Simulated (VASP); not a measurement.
**BaTa: single point with PBE**

The system is BaTa.

```
Ba Ta
1.0
     1.68414    0.97234    5.36429
    -1.68414    0.97234    5.36429
     0.00000   -1.94467    5.36429
Ba Ta
1 1
Direct
  0.00000 0.00000 0.00000
  0.50000 0.50000 0.50000
```

| Property | Result |
| --- | --- |
| Program | VASP 6.6.1 |
| Task | single point |
| Functional | PBE |
| Potentials or basis | VASP PAW PBE potentials, release 64 (Ba_sv, Ta_pv) |
| Cutoff | 520 eV |
| k mesh | 6 × 6 × 6 |
| Occupations | gaussian, width 0.1 eV |
| Spin | no spin polarisation |
| Dipole correction | no |
| Further INCAR settings | ALGO = Normal; EDIFF = 1e-06; NBANDS = 18 |

- Pressure: 3.4 GPa
- Band gap on the k mesh: zero (an odd number of electrons rules out a gap without spin polarisation)

Stress tensor (GPa, compression positive):
```
1.20 0.00 0.00
0.00 1.20 0.00
0.00 0.00 7.75
```

Levels at points of the mesh, in eV from the Fermi level:
```
           k point  band 7  band 8  band 9  band 10  band 11  band 12  band 13  band 14
(0.00, 0.00, 0.00)  -11.62   -5.53   -1.58     0.31     0.31     1.08     1.08     1.62
(0.50, 0.00, 0.00)  -12.45   -2.20   -1.30    -0.91    -0.18     0.48     1.07     1.45
(0.50, 0.50, 0.00)  -12.42   -3.54   -2.18    -2.10     0.47     1.30     1.40     3.62
(0.50, 0.50, 0.50)  -11.64   -4.06   -0.88     0.36     0.54     0.54     1.00     1.91
```

It took 86 s on 1 thread of AMD EPYC 9755 128-Core Processor, with other jobs on the host, peak memory 0.22 GiB.

Caveat: the k points lie up to 0.36 Å⁻¹ apart, too coarse for converged energies and pressures of a metal; spin-orbit coupling is left out, which moves the levels of the heavy elements.
